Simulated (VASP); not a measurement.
TiAl:

```
Ti Al
1.0
     2.81075    0.00000    0.00000
     0.00000    2.81075    0.00000
     0.00000    0.00000    4.06642
Ti Al
1 1
Direct
  0.50000 0.50000 0.50000
  0.00000 0.00000 0.00000
```

```yaml
Program: VASP 6.6.1
Task: relaxation of cell and atoms
Functional: LDA
Potentials_or_basis: VASP PAW LDA potentials, release 64 (Ti_sv, Al)
Cutoff: 600 eV
k_mesh: 12 × 12 × 10
Occupations: gaussian, width 0.1 eV
Spin: no spin polarisation
```

At the start: pressure -5.6 GPa; volume 16.06 Å³/atom.

Task: Where does the relaxation end?

Result: Over 13 steps the energy falls by 13.5 meV/atom and the volume is 15.31 Å³/atom (-4.7 %); space group P4/mmm (No. 123, to 0.1 Å) before and after.

Step by step:
```csv
step,energy change (eV),largest force (eV/Å),pressure (GPa),volume (Å³)
1,0.0000,0.0000,-5.55,32.13
2,-0.0128,0.0000,4.57,29.61
3,-0.0270,0.0000,-0.02,30.63
4,-0.0270,0.0000,0.09,30.60
5,-0.0270,0.0000,-0.05,30.64
6,-0.0270,0.0000,-0.06,30.63
7,-0.0270,0.0000,-0.06,30.63
8,-0.0270,0.0000,-0.01,30.62
9,-0.0270,0.0000,0.03,30.62
10,-0.0270,0.0000,0.03,30.63
11,-0.0270,0.0000,-0.01,30.63
12,-0.0270,0.0000,0.00,30.63
13,-0.0270,0.0000,0.00,30.62
```

Final structure:
```yaml
crystal:
  lattice:
    - [2.76827, 0.00000, 0.00000]
    - [0.00000, 2.76827, 0.00000]
    - [0.00000, 0.00000, 3.99610]
  atoms:
    - { symbol: Ti, position: [0.50000, 0.50000, 0.50000] }
    - { symbol: Al, position: [0.00000, 0.00000, 0.00000] }
```

Time and hardware: the LDA cell relaxation behind this (2 atoms in its input) took 2.2 min of wall time on one MPI rank of Intel Xeon 6975P-C (Granite Rapids). Launch command: `mpirun -np 1 vasp_std > vasp.out`. The host was shared with other jobs, which can slow a run.
